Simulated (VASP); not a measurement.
# TbBOs (P4/mmm) in VASP: notebook, part 2 of 2

VASP 6.6.1. The steps go on from the part before.

## (5) Single point, PBE

This run uses another cell than the first one, of 15.86 Å³/atom.

The input, INCAR:

```
SYSTEM = TbBOs
ALGO = Normal ; EDIFF = 1E-6
ENCUT = 600 ; GGA = PE
GGA_COMPAT = .FALSE. ; ISIF = 2
ISMEAR = 0 ; LASPH = .TRUE.
LCHARG = .FALSE. ; LMAXMIX = 6
LREAL = .FALSE. ; LWAVE = .FALSE.
NBANDS = 17 ; NELM = 200
PREC = Accurate ; SIGMA = 0.1
```

The input, KPOINTS:

```
k-points
0
G
  16 16 10
  0 0 0
```

The input, POSCAR:

```
TbBOs
1.0
    3.0304535601      0.0000000000      0.0000000000
    0.0000000000      3.0304535601      0.0000000000
    0.0000000000      0.0000000000      5.1805669041
Tb B Os
1 1 1
Direct
    0.5000000000      0.5000000000      0.0000000000
    0.5000000000      0.5000000000      0.5000000000
    0.0000000000      0.0000000000      0.5000000000
```

On the command line:

```console
cat potpaw_PBE.64/Tb_3/POTCAR potpaw_PBE.64/B/POTCAR potpaw_PBE.64/Os/POTCAR > POTCAR
mpirun -np 1 vasp_std > vasp.out
```

Run time: 99 s. Hardware: 1 thread of Intel Xeon 6975P-C (Granite Rapids), shared host; peak memory 0.43 GiB.

Results (log left out):

```yaml
Free_energy: -22.6348 eV
Pressure: 0.7 GPa
Band_gap_on_the_k_mesh: zero (bands 10 and 11 overlap by 2.59 eV)
```

Stress tensor (GPa, compression positive):
```
0.75 0.00 0.00
0.00 0.75 0.00
0.00 0.00 0.63
```

Levels at points of the mesh, in eV from the Fermi level:
| k point | band 8 | band 9 | band 10 | band 11 | band 12 | band 13 |
| --- | --- | --- | --- | --- | --- | --- |
| (0.00, 0.00, 0.00) | -1.52 | -1.28 | -1.28 | -0.32 | 0.08 | 1.30 |
| (0.50, 0.00, 0.00) | -2.12 | -1.43 | -0.71 | -0.25 | 0.58 | 3.81 |
| (0.50, 0.50, 0.00) | -2.69 | -2.69 | 0.59 | 0.82 | 0.85 | 3.28 |
| (0.00, 0.00, 0.50) | -1.90 | -1.51 | -1.05 | -1.05 | -0.55 | 0.83 |
| (0.50, 0.00, 0.50) | -2.92 | -0.86 | -0.08 | 0.43 | 1.40 | 2.85 |
| (0.50, 0.50, 0.50) | -3.09 | -2.25 | -1.63 | -1.29 | 0.59 | 2.84 |

Caveat: spin-orbit coupling is left out, which moves the levels of the heavy elements; the 4f electrons are frozen in the core, so they carry no moment and show no levels. Spin polarisation is off, so any magnetic state and its effect on volume and gap are missing.

## (6) Relaxation of cell and atoms, PBE

This run uses another cell than the first one, of 15.86 Å³/atom.

The input, INCAR:

```
SYSTEM = TbBOs
PREC = Accurate
ENCUT = 600
EDIFF = 1E-7
ISMEAR = 0
SIGMA = 0.1
LREAL = .FALSE.
LASPH = .TRUE.
NELM = 200
ALGO = Normal
ISIF = 3
LWAVE = .FALSE.
LCHARG = .FALSE.
GGA = PE
IBRION = 2
NSW = 100
EDIFFG = -0.01
GGA_COMPAT = .FALSE.
NELMIN = 4
LMAXMIX = 6
```

The input, KPOINTS:

```
Automatic mesh
0
G
  16 16 10
  0 0 0
```

The input, POSCAR:

```
TbBOs
1.0
    3.0257849957      0.0000000000      0.0000000000
    0.0000000000      3.0257849957      0.0000000000
    0.0000000000      0.0000000000      5.1960017955
Tb B Os
1 1 1
Direct
    0.5000000000      0.5000000000      0.0000000000
    0.5000000000      0.5000000000      0.5000000000
    0.0000000000      0.0000000000      0.5000000000
```

Potentials or basis: VASP PAW PBE potentials, release 64 (Tb_3, B, Os), 4f in core.

On the command line:

```console
cat potpaw_PBE.64/Tb_3/POTCAR potpaw_PBE.64/B/POTCAR potpaw_PBE.64/Os/POTCAR > POTCAR
mpirun -np 1 vasp_std > vasp.out
```

It took 4.4 min on 1 thread of Intel Xeon 6975P-C (Granite Rapids), shared host; peak memory 0.42 GiB.

The run converged. Its results:

| Quantity | Value |
| --- | --- |
| Free energy | -22.6353 eV |
| Relaxed volume | 15.93 Å³/atom |
| Relaxed cell | a = 3.034 Å, b = 3.034 Å, c = 5.191 Å, α = 90.00°, β = 90.00°, γ = 90.00° |
| Space group after relaxing (to 0.1 Å) | P4/mmm (No. 123) |
| Energy gained by relaxing | 0.4 meV/atom |
| Ionic steps | 5 |
| Pressure after relaxing | 0.0 GPa |
| Band gap on the k mesh | zero (bands 10 and 11 overlap by 2.58 eV) |

Step by step:
```
step  energy change (eV)  largest force (eV/Å)  pressure (GPa)  volume (Å³)
   1              0.0000                0.0000            0.98        47.57
   2              0.0015                0.0000           -1.63        48.24
   3             -0.0011                0.0000           -0.07        47.83
   4             -0.0011                0.0000           -0.09        47.84
   5             -0.0012                0.0000           -0.01        47.80
```

Final structure:
```
Tb B Os
1.0
     3.03445    0.00000    0.00000
     0.00000    3.03445    0.00000
     0.00000    0.00000    5.19122
Tb B Os
1 1 1
Cartesian
  1.5172 1.5172 5.1912
  1.5172 1.5172 2.5956
  3.0345 0.0000 2.5956
```

Levels at points of the mesh, in eV from the Fermi level:
```tsv
k point	band 6	band 7	band 8	band 9	band 10	band 11	band 12	band 13	band 14
(0.00, 0.00, 0.00)	-4.46	-2.24	-1.51	-1.27	-1.27	-0.32	0.08	1.30	1.30
(0.50, 0.00, 0.00)	-5.40	-4.61	-2.12	-1.42	-0.71	-0.25	0.57	3.80	4.39
(0.50, 0.50, 0.00)	-3.84	-3.53	-2.69	-2.69	0.58	0.81	0.84	3.27	3.27
(0.00, 0.00, 0.50)	-5.01	-2.27	-1.89	-1.51	-1.04	-1.04	-0.54	0.83	0.83
(0.50, 0.00, 0.50)	-5.75	-5.46	-2.90	-0.85	-0.08	0.42	1.39	2.83	4.27
(0.50, 0.50, 0.50)	-3.38	-3.08	-3.08	-2.23	-1.62	-1.28	0.58	2.83	2.83
```

Caveat: spin-orbit coupling is left out, which moves the levels of the heavy elements; the 4f electrons are frozen in the core, so they carry no moment and show no levels.

## (7) Overview

| task | spin | cell | k mesh | gap on the mesh (eV) | pressure (GPa) | relaxed volume (Å³/atom) |
| --- | --- | --- | --- | --- | --- | --- |
| relaxation of cell and atoms | off | relaxed from a = 3.982, b = 3.982, c = 2.279 Å, 3 atoms | 4 × 4 × 8 | none | -0.1 | 15.06 |
| relaxation of cell and atoms | off | relaxed from a = 3.036, b = 3.036, c = 5.127 Å, 3 atoms | 6 × 6 × 4 | none | 0.0 | 15.94 |
| single point | collinear | a = 3.026, b = 3.026, c = 5.196 Å, 3 atoms | 6 × 6 × 4 | none | 0.8 | - |
| single point | off | a = 3.030, b = 3.030, c = 5.181 Å, 3 atoms | 16 × 16 × 10 | none | 0.7 | - |
| relaxation of cell and atoms | off | relaxed from a = 3.026, b = 3.026, c = 5.196 Å, 3 atoms | 16 × 16 × 10 | none | 0.0 | 15.93 |

Alike in all rows: level PBE; potentials or basis VASP PAW PBE potentials, release 64 (Tb_3, B, Os), 4f in core; cutoff (eV) 600; smearing gaussian 0.1 eV.

Caveats: some runs use coarse meshes; spin-orbit coupling is left out, which moves the levels of the heavy elements; the 4f electrons are frozen in the core, so they carry no moment and show no levels; the volume moved by over 15 % at a fixed basis, so the end points are rough (at least some runs); the magnetic or orbital state may not be the lowest (at least some runs); the moments typed at the start vanished in this run (at least some runs).

Total energies depend on the potentials used, so only differences within one code and one set of settings carry meaning.
